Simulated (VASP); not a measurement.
# SnO2 (R-3m) in VASP: further runs

SnO2 is run at these levels: r2SCAN; tasks: single point.

All numbers are computed with VASP 6.6.1; they aren't measurements. Logs are shortened: lines on timing, memory, paths and dates and some standing lists are left out, and cuts for length are marked.

## Step 1: The cell of the first run

Symmetry: R-3m, No. 166, trigonal system. Conventional cell: a = 3.234 Å, b = 3.234 Å, c = 14.402 Å, α = 90.00°, β = 90.00°, γ = 120.00°. Sn (site symmetry -3m) has 6 O at 2.13 Å within 2.8 Å. Within 2.8 Å of O (site symmetry 3m) lie 3 Sn at 2.13 Å and 3 O at 2.76 Å.

## Step 2: Single point, r2SCAN

The input, POSCAR:

```
SnO2
1.0
    1.6170930000      0.9336290000      4.8005930000
   -1.6170930000      0.9336290000      4.8005930000
    0.0000000000     -1.8672580000      4.8005930000
Sn O
1 2
Direct
    0.5000000000      0.5000000000      0.5000000000
    0.2371700000      0.2371700000      0.2371700000
    0.7628300000      0.7628300000      0.7628300000
```

The input, INCAR.step1:

```
SYSTEM = SnO2
ALGO     = Normal         ! electronic algorithm
EDIFF    = 1E-5           ! SCF threshold, eV
ENCUT    = 660            ! plane-wave cutoff, eV
GGA      = PE             ! functional
GGA_COMPAT= .FALSE.      
ISMEAR   = 0              ! smearing method
LASPH    = .TRUE.         ! aspherical terms in the spheres
LCHARG   = .FALSE.        ! write CHGCAR
LREAL    = .FALSE.        ! projectors in reciprocal space
LWAVE    = .TRUE.         ! write WAVECAR
NBANDS   = 20             ! bands
NELM     = 120            ! most SCF steps
PREC     = Accurate       ! precision mode
SIGMA    = 0.01           ! smearing width, eV
```

The input, INCAR.step2:

```
SYSTEM = SnO2
ALGO     = Normal         ! electronic algorithm
EDIFF    = 1E-6           ! SCF threshold, eV
ENCUT    = 660            ! plane-wave cutoff, eV
GGA_COMPAT= .FALSE.      
ISIF     = 2              ! what is computed and relaxed
ISMEAR   = 0              ! smearing method
ISTART   = 1            
LASPH    = .TRUE.         ! aspherical terms in the spheres
LCHARG   = .FALSE.        ! write CHGCAR
LMIXTAU  = .TRUE.       
LREAL    = .FALSE.        ! projectors in reciprocal space
LWAVE    = .FALSE.        ! write WAVECAR
METAGGA  = R2SCAN         ! meta-GGA
NBANDS   = 20             ! bands
NELM     = 120            ! most SCF steps
PREC     = Accurate       ! precision mode
SIGMA    = 0.01           ! smearing width, eV
```

The input, KPOINTS:

```
k-points
0
G
  6 6 6
  0 0 0
```

Potentials or basis: VASP PAW PBE potentials, release 64 (Sn_d, O).

The run is started by

```
$ cat potpaw_PBE.64/Sn_d/POTCAR potpaw_PBE.64/O/POTCAR > POTCAR
$ cp INCAR.step1 INCAR
$ mpirun -np 1 vasp_std > vasp.out
$ cp INCAR.step2 INCAR
$ mpirun -np 1 vasp_std > vasp.out
```

OUTCAR:

```text
SYSTEM = SnO2
   EDIFF = 1E-6
   ENCUT = 660
   ISIF = 2
   ISMEAR = 0
   ISTART = 1
   LASPH = .TRUE.
   LREAL = .FALSE.
   METAGGA = R2SCAN
   NELM = 120
   PREC = Accurate

 ion  position               nearest neighbor table
   1  0.500  0.500  0.500-   2 2.13   3 2.13   2 2.13   2 2.13   3 2.13   3 2.13
   2  0.237  0.237  0.237-   1 2.13   1 2.13   1 2.13
   3  0.763  0.763  0.763-   1 2.13   1 2.13   1 2.13

  LATTYP: Found a trigonal (rhomboedric) cell.
 ALAT       =     5.1509558367
 COS(alpha) =     0.8028828836

  Lattice vectors:

 A1 = (   1.6170930000,   0.9336290000,   4.8005930000)
 A2 = (  -1.6170930000,   0.9336290000,   4.8005930000)
 A3 = (   0.0000000000,  -1.8672580000,   4.8005930000)

Analysis of symmetry for initial positions (statically):
=====================================================================
 Subroutine PRICEL returns:
 Original cell was already a primitive cell.

 Routine SETGRP: Setting up the symmetry group for a
 trigonal (rhombohedral) supercell.

 Subroutine GETGRP returns: Found 12 space group operations
 (whereof 12 operations were pure point group operations)
 out of a pool of 12 trial point group operations.

The static configuration has the point symmetry D_3d.

Analysis of symmetry for dynamics (positions and initial velocities):
=====================================================================
 Subroutine PRICEL returns:
 Original cell was already a primitive cell.

 Routine SETGRP: Setting up the symmetry group for a
 trigonal (rhombohedral) supercell.

 Subroutine GETGRP returns: Found 12 space group operations
 (whereof 12 operations were pure point group operations)
 out of a pool of 12 trial point group operations.

The dynamic configuration has the point symmetry D_3d.

 Subroutine INISYM returns: Found 12 space group operations
 (whereof 12 operations are pure point group operations),
 and found     1 'primitive' translations

----------------------------------------------------------------------------------------

                                     Primitive cell

  volume of cell :      43.4866

  direct lattice vectors                    reciprocal lattice vectors
     1.617093000  0.933629000  4.800593000     0.309196812  0.178514878  0.069435866
    -1.617093000  0.933629000  4.800593000    -0.309196812  0.178514878  0.069435866
     0.000000000 -1.867258000  4.800593000     0.000000000 -0.357029755  0.069435866

  length of vectors
     5.150955837  5.150955837  5.150955794     0.363719080  0.363719080  0.363719103

  position of ions in fractional coordinates (direct lattice)
     0.500000000  0.500000000  0.500000000
     0.237170000  0.237170000  0.237170000
     0.762830000  0.762830000  0.762830000

  ion indices of the primitive-cell ions
   primitive index   ion index
                 1           1
                 2           2
                 3           3

----------------------------------------------------------------------------------------

 KPOINTS: k-points

Automatic generation of k-mesh.
 Grid dimensions read from file:
 generate k-points for:    6    6    6

 Generating k-lattice:

  Cartesian coordinates                     Fractional coordinates (reciprocal lattice)
     0.051532802  0.029752480  0.011572644     0.166666667  0.000000000  0.000000000
    -0.051532802  0.029752480  0.011572644     0.000000000  0.166666667  0.000000000
     0.000000000 -0.059504959  0.011572644     0.000000000  0.000000000  0.166666667

  Length of vectors
     0.060619847  0.060619847  0.060619850

  Shift w.r.t. Gamma in fractional coordinates (k-lattice)
     0.000000000  0.000000000  0.000000000

 Subroutine IBZKPT returns following result:
 ===========================================

 Found     32 irreducible k-points:

 Following reciprocal coordinates:
            Coordinates               Weight
  0.000000  0.000000  0.000000      1.000000
  0.166667  0.000000  0.000000      6.000000
  0.333333  0.000000 -0.000000      6.000000
  0.500000  0.000000 -0.000000      3.000000
  0.166667  0.166667  0.000000      6.000000
  0.333333  0.166667 -0.000000     12.000000
[... 16 lines left out ...]
  0.500000  0.500000  0.166667      6.000000
 -0.333333  0.500000  0.166667     12.000000
 [... further k-points ...]
   k-points           NKPTS =     32   k-points in BZ     NKDIM =     32   number of bands    NBANDS=     20
   number of dos      NEDOS =    301   number of ions     NIONS =      3
   total plane-waves  NPLWV = 110592
   dimension x,y,z NGX =    48 NGY =   48 NGZ =   48
   dimension x,y,z NGXF=    96 NGYF=   96 NGZF=   96
   ions per type =               1   2
   NGX,Y,Z   is equivalent  to a cutoff of  15.49, 15.49, 15.49 a.u.
   NGXF,Y,Z  is equivalent  to a cutoff of  30.98, 30.98, 30.98 a.u.
 SYSTEM =  SnO2
   PREC   = accura    normal or accurate (medium, high low for compatibility)
   ISTART =      1    job   : 0-new  1-cont  2-samecut
   ICHARG =      0    charge: 1-file 2-atom 10-const
   ISPIN  =      1    spin polarized calculation?
   LNONCOLLINEAR =      F non collinear calculations
   LSORBIT =      F    spin-orbit coupling
   LASPH  =      T    aspherical Exc in radial PAW
   ENCUT  =  660.0 eV  48.51 Ry    6.96 a.u.  10.79 10.79 10.79*2*pi/ulx,y,z
   NELM   =    120;   NELMIN=  2; NELMDL=  0     # of ELM steps
   EDIFF  = 0.1E-05   stopping-criterion for ELM
   LREAL  =      F    real-space projection
   EDIFFG = 0.1E-04   stopping-criterion for IOM
   NSW    =      0    number of steps for IOM
   IBRION =     -1    ionic relax: 0-MD 1-quasi-New 2-CG
   NFREE  =      0    steps in history (QN), initial steepest desc. (CG)
   ISIF   =      2    stress and relaxation
   ISYM   =      2    0-nonsym 1-usesym 2-fastsym
   POTIM  = 0.5000    time-step for ionic-motion
   TEBEG  =    0.0;   TEEND  =   0.0 temperature during run
   PSTRESS=    0.0 pullay stress
   NELECT =      26.0000    total number of electrons
   NUPDOWN=      -1.0000    fix difference up-down
   EMIN   =  10.00;   EMAX   =-10.00  energy-range for DOS
   EFERMI =   0.00;   METHOD = LEGACY
   ISMEAR =     0;   SIGMA  =   0.01  broadening in eV -4-tet -1-fermi 0-gaus
   EFERMI_NEDOS =   21; number of points for ismear=-14 and -15
   IALGO  =     38    algorithm
   IMIX   =      4    mixing-type and parameters
     AMIX     =   0.40;   BMIX     =  1.00
     AMIX_MAG =   1.60;   BMIX_MAG =  1.00
  volume/ion in A,a.u.               =      14.50        97.82
  Fermi-wavevector in a.u.,A,eV,Ry     =   1.379158  2.606231 25.879338  1.902078
  Thomas-Fermi vector in A             =   2.504154
   LORBIT       =      0    0 simple, 1 ext, 2 COOP (PROOUT), +10 PAW based schemes
   METAGGA = R2SCAN    functional components
   LHFCALC =     F    Hartree Fock is set to
   AEXX    =    0.0000 exact exchange contribution
   IVDW    =     0    specifies the selected vdW correction
   LEPSILON=     F    determine dielectric tensor
   LRPA    =     F    only Hartree local field effects (RPA)
 non-spin polarized calculation
 Gauss-broadening in eV      SIGMA  =   0.01
  energy-cutoff  :      660.00
  volume of cell :       43.49
 maximum number of plane-waves:      1694
 NGX is ok and might be reduce to    48

 number of electron      25.9999999 magnetization

 Free energy of the ion-electron system (eV)
  ---------------------------------------------------
  ext. energy  EPLUGINS =         0.00000000
  ---------------------------------------------------
  free energy    TOTEN  =       -41.63346174 eV

  energy without entropy =      -41.63346174  energy(sigma->0) =      -41.63346174

 E-fermi :   2.9569     XC(G=0): -10.6924

 val. band max:        2.8766434917   @ k =  -0.1667   0.1667   0.0000
 cond. band min:       5.3069185679   @ k =   0.0000   0.0000   0.0000
 fundamental gap:      2.4302750762
 Fermi energy:         2.9569050635

 k-point     1 :       0.0000    0.0000    0.0000
  band No.  band energies     occupation
      1     -17.6902      2.00000
      2     -17.4549      2.00000
      3     -17.4549      2.00000
      4     -17.2429      2.00000
      5     -17.2429      2.00000
      6     -15.8958      2.00000
[... 12 lines left out ...]
     19      20.9274      0.00000
     20      20.9275      0.00000

 k-point     2 :       0.1667    0.0000    0.0000
  band No.  band energies     occupation
      1     -17.7413      2.00000
      2     -17.5456      2.00000
      3     -17.4082      2.00000
      4     -17.2795      2.00000
      5     -17.2373      2.00000
      6     -15.7219      2.00000
[... 12 lines left out ...]
     19      17.9744      0.00000
     20      21.1223      0.00000

 k-point     3 :       0.3333    0.0000   -0.0000
  band No.  band energies     occupation
      1     -18.1791      2.00000
      2     -17.3860      2.00000
      3     -17.3632      2.00000
      4     -17.2744      2.00000
      5     -17.1747      2.00000
      6     -15.2088      2.00000
[... 12 lines left out ...]
     19      16.5311      0.00000
     20      19.1117      0.00000

 k-point     4 :       0.5000    0.0000   -0.0000
  band No.  band energies     occupation
      1     -18.3655      2.00000
      2     -17.3845      2.00000
      3     -17.3622      2.00000
      4     -17.2087      2.00000
      5     -17.1201      2.00000
      6     -14.8438      2.00000
[... 12 lines left out ...]
     19      16.8233      0.00000
     20      17.1458      0.00000

 k-point     5 :       0.1667    0.1667    0.0000
  band No.  band energies     occupation
      1     -17.7401      2.00000
      2     -17.5460      2.00000
      3     -17.4082      2.00000
      4     -17.2795      2.00000
      5     -17.2372      2.00000
      6     -15.7189      2.00000
[... 12 lines left out ...]
     19      17.7744      0.00000
     20      21.2154      0.00000
[... 353 lines left out ...]
      6     -14.5509      2.00000
[... 12 lines left out ...]
     19      17.5120      0.00000
     20      18.5512      0.00000

 k-point    22 :      -0.1667    0.3333    0.1667
  band No.  band energies     occupation
      1     -18.2139      2.00000
      2     -17.5931      2.00000
      3     -17.3404      2.00000
      4     -17.2479      2.00000
      5     -17.1701      2.00000
      6     -14.5894      2.00000
[... 12 lines left out ...]
     19      17.0572      0.00000
     20      19.0442      0.00000

 k-point    23 :       0.5000    0.5000    0.1667
  band No.  band energies     occupation
      1     -18.1789      2.00000
      2     -17.3861      2.00000
      3     -17.3626      2.00000
      4     -17.2753      2.00000
      5     -17.1747      2.00000
      6     -15.1851      2.00000
[... 12 lines left out ...]
     19      16.3387      0.00000
     20      19.9250      0.00000

 k-point    24 :      -0.3333    0.5000    0.1667
  band No.  band energies     occupation
      1     -18.2158      2.00000
      2     -17.5931      2.00000
      3     -17.3403      2.00000
      4     -17.2480      2.00000
      5     -17.1694      2.00000
      6     -14.5610      2.00000
[... 12 lines left out ...]
     19      17.4535      0.00000
     20      19.6059      0.00000

 [... further k-points ...]
[... 5 lines left out ...]
  --------------------------------------------------------------------------------------
  -------------------------------------------------------------------------------------
  Total       -1.8127489     -1.8127486     -1.6008967      0.0000000     -0.0000000      0.0000000
  in kB      -66.7871292    -66.7871179    -58.9818533      0.0000000     -0.0000000      0.0000000
  external PRESSURE =     -64.1853668 kB  Pullay stress =       0.0000000 kB

 VOLUME and BASIS-vectors are now :
 -----------------------------------------------------------------------------
  energy-cutoff  :      660.00
  volume of cell :       43.49
      direct lattice vectors                 reciprocal lattice vectors
     1.617093000  0.933629000  4.800593000     0.309196812  0.178514878  0.069435866
    -1.617093000  0.933629000  4.800593000    -0.309196812  0.178514878  0.069435866
     0.000000000 -1.867258000  4.800593000     0.000000000 -0.357029755  0.069435866

 POSITION                                       TOTAL-FORCE (eV/Angst)
 -----------------------------------------------------------------------------------
      0.00000      0.00000      7.20089         0.000000      0.000000      0.000000
      0.00000      0.00000      3.41567         0.000000      0.000000     -0.556352
      0.00000      0.00000     10.98611         0.000000     -0.000000      0.556352
 -----------------------------------------------------------------------------------
    total drift:                                0.000000      0.000000      0.000000

  FREE ENERGIE OF THE ION-ELECTRON SYSTEM (eV)
  ---------------------------------------------------
  free  energy   TOTEN  =       -41.6334617392 eV

  energy  without entropy=      -41.6334617392  energy(sigma->0) =      -41.63346174
```

Wall time 7.2 min (1 thread of Intel Xeon (Emerald Rapids), shared host); peak memory 0.37 GiB.

Results:

* Free energy: -41.6335 eV
* Pressure: -6.4 GPa
* Largest force: 0.556 eV/Å
* Band gap on the k mesh: 2.43 eV (least direct gap 2.54 eV)

Forces on the atoms (eV/Å):
```
Sn   0.000  0.000  0.000
O    0.000  0.000 -0.556
O    0.000  0.000  0.556
```

Levels at points of the mesh, in eV from the valence-band top:
```tsv
k point	band 10	band 11	band 12	band 13	band 14	band 15	band 16	band 17
(0.00, 0.00, 0.00)	-1.26	-0.89	-0.89	-0.11	2.43	6.43	11.95	11.95
(0.50, 0.00, 0.00)	-2.94	-1.47	-0.57	-0.56	5.99	8.48	10.89	13.14
(0.50, 0.50, 0.00)	-3.03	-1.14	-0.43	-0.02	5.70	7.66	11.66	11.97
(0.50, 0.50, 0.50)	-1.32	-1.25	-0.84	-0.84	3.68	6.30	12.14	12.14
```

Caveat: the cell stands under tension; the PAW data sets were made with another functional, which shifts forces and pressure a little; spin-orbit coupling is left out, which moves the levels of the heavy elements.

## Step 3: Single point, r2SCAN

POSCAR is that of step 2.

The input, INCAR.step1:

```
PREC = Accurate
ENCUT = 660
ISMEAR = 0
SIGMA = 0.01
LREAL = F
LASPH = T
NELM = 120
NBANDS = 20
GGA = PE
ALGO = Normal
EDIFF = 1E-5
LWAVE = T
LCHARG = F
GGA_COMPAT = F
```

The input, INCAR.step2:

```
PREC = Accurate
ENCUT = 660
EDIFF = 1E-6
ISMEAR = 0
SIGMA = 0.01
LREAL = F
LASPH = T
NELM = 120
ALGO = Normal
ISIF = 2
LWAVE = F
LCHARG = F
METAGGA = R2SCAN
LMIXTAU = T
NBANDS = 20
ISTART = 1
GGA_COMPAT = F
```

The input, KPOINTS:

```
Automatic mesh
0
Gamma
  6 6 6
```

Potentials or basis: VASP PAW PBE potentials, release 64 (Sn_d, O).

The run is started by

```
$ cat potpaw_PBE.64/Sn_d/POTCAR potpaw_PBE.64/O/POTCAR > POTCAR
$ cp INCAR.step1 INCAR
$ mpirun -np 1 vasp_std > vasp.out
$ cp INCAR.step2 INCAR
$ mpirun -np 1 vasp_std > vasp.out
```

Run time: 5.6 min. Hardware: 1 thread of Intel Xeon (Emerald Rapids), shared host; peak memory 0.37 GiB.

It converged, with:

```
Free energy            : -41.6335 eV
Pressure               : -6.4 GPa
Largest force          : 0.556 eV/Å
Band gap on the k mesh : 2.43 eV (least direct gap 2.54 eV)
```

Forces in eV/Å, atoms in the order of the input:
```
Sn   0.000  0.000  0.000
O    0.000  0.000 -0.556
O    0.000  0.000  0.556
```

Stress tensor (GPa, compression positive):
```
-6.68  0.00  0.00
 0.00 -6.68  0.00
 0.00  0.00 -5.90
```

Levels at points of the mesh, in eV from the valence-band top:
```csv
k point,band 11,band 12,band 13,band 14,band 15,band 16
"(0.00, 0.00, 0.00)",-0.89,-0.89,-0.11,2.43,6.43,11.95
"(0.50, 0.00, 0.00)",-1.47,-0.57,-0.56,5.99,8.48,10.89
"(0.50, 0.50, 0.00)",-1.14,-0.43,-0.02,5.70,7.66,11.66
"(0.50, 0.50, 0.50)",-1.25,-0.84,-0.84,3.68,6.30,12.14
```

Caveat: the cell stands under tension; the PAW data sets were made with another functional, which shifts forces and pressure a little; spin-orbit coupling is left out, which moves the levels of the heavy elements. A k mesh can miss the band edges.
